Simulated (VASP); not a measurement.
Set up this calculation in VASP 6.6.1, as the native input.

| Item | Value |
| --- | --- |
| Task | single point |
| Functional | PBE |
| Potentials or basis | VASP PAW PBE potentials, release 64 (Ta_pv) |
| Cutoff | 520 eV |
| k mesh | 14 × 14 × 14 |
| Occupations | fermi-dirac, width 0.05 eV |
| Spin | no spin polarisation |
| Dipole correction | no |
| Further INCAR settings | ALGO = Normal; EDIFF = 1e-06; NBANDS = 12 |

The structure of Ta lies in POSCAR:

```
Ta
1.0
    0.0000000000      2.1113233634      2.1113233634
    2.1113233634      0.0000000000      2.1113233634
    2.1113233634      2.1113233634      0.0000000000
Ta
1
Direct
    0.0000000000      0.0000000000      0.0000000000
```

These files were run (other wordings do the same):

INCAR

```
SYSTEM = Ta
ALGO = Normal ; EDIFF = 1E-6
ENCUT = 520 ; GGA = PE
ISIF = 2 ; ISMEAR = -1
LASPH = .True. ; LCHARG = .False.
LREAL = .False. ; LWAVE = .False.
NBANDS = 12 ; NELM = 100
PREC = Accurate ; SIGMA = 0.05
```

KPOINTS

```
k-points
0
Gamma
  14 14 14
  0 0 0
```

Potentials or basis: VASP PAW PBE potentials, release 64 (Ta_pv).

Run with:

```bash
$ cat potpaw_PBE.64/Ta_pv/POTCAR > POTCAR
$ mpirun -np 1 vasp_std > vasp.out
```

Results of the run:

```yaml
Pressure: 0.0 GPa
```

Wall time 12 s on 1 thread of Intel Xeon 6975P-C, with other jobs on the host, peak memory 0.15 GiB.
